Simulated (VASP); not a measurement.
Wanted: the native input for a VASP 6.6.1 run.

| Item | Value |
| --- | --- |
| Task | single point |
| Functional | PBE |
| Potentials or basis | VASP PAW PBE potentials, release 64 (Ta_pv, Tl_d, P) |
| Cutoff | 500 eV |
| k mesh | 3 × 3 × 3 |
| Occupations | gaussian, width 0.2 eV |
| Spin | no spin polarisation |
| Dipole correction | no |
| Further INCAR settings | ALGO = Normal; EDIFF = 1e-06; NBANDS = 39 |

The structure of TaTl3P2 lies in POSCAR:

```
TaTl3P2
1.0
    2.9519693703     -5.3859975274      0.0000000000
    2.9519693703      5.3859975274      0.0000000000
    0.0000000000      0.0000000000      5.9312617200
Ta Tl P
1 3 2
Direct
    0.0000000000      0.0000000000      0.5000000000
    0.0000000000      0.0000000000      0.0000000000
    0.5000000000      0.5000000000      0.0000000000
    0.5000000000      0.5000000000      0.5000000000
    0.7786927165      0.2213072835      0.5000000000
    0.2213072835      0.7786927165      0.5000000000
```

The cell was generated, and may not be a known phase.

The input as run:

INCAR

```
PREC = Accurate
ENCUT = 500
EDIFF = 1E-6
ISMEAR = 0
SIGMA = 0.2
LREAL = F
LASPH = T
NELM = 120
ALGO = Normal
ISIF = 2
LWAVE = F
LCHARG = T
GGA = PE
LELF = T
LVHAR = T
NBANDS = 39
GGA_COMPAT = F
```

KPOINTS

```
regular mesh
0
Gamma
  3 3 3
```

Potentials or basis: VASP PAW PBE potentials, release 64 (Ta_pv, Tl_d, P).

Run with:

```bash
$ cat potpaw_PBE.64/Ta_pv/POTCAR potpaw_PBE.64/Tl_d/POTCAR potpaw_PBE.64/P/POTCAR > POTCAR
$ mpirun -np 1 vasp_std > vasp.out
```

It gave:

```
Pressure               : 0.1 GPa
Largest force          : 0.032 eV/Å
Band gap on the k mesh : zero (bands 30 and 31 overlap by 0.10 eV)
```

Caveat: the k points lie up to 0.40 Å⁻¹ apart; spin-orbit coupling is left out, which moves the levels of the heavy elements.

It took 66 s on 1 thread of Intel Xeon 8481C, on a shared host, peak memory 0.34 GiB.
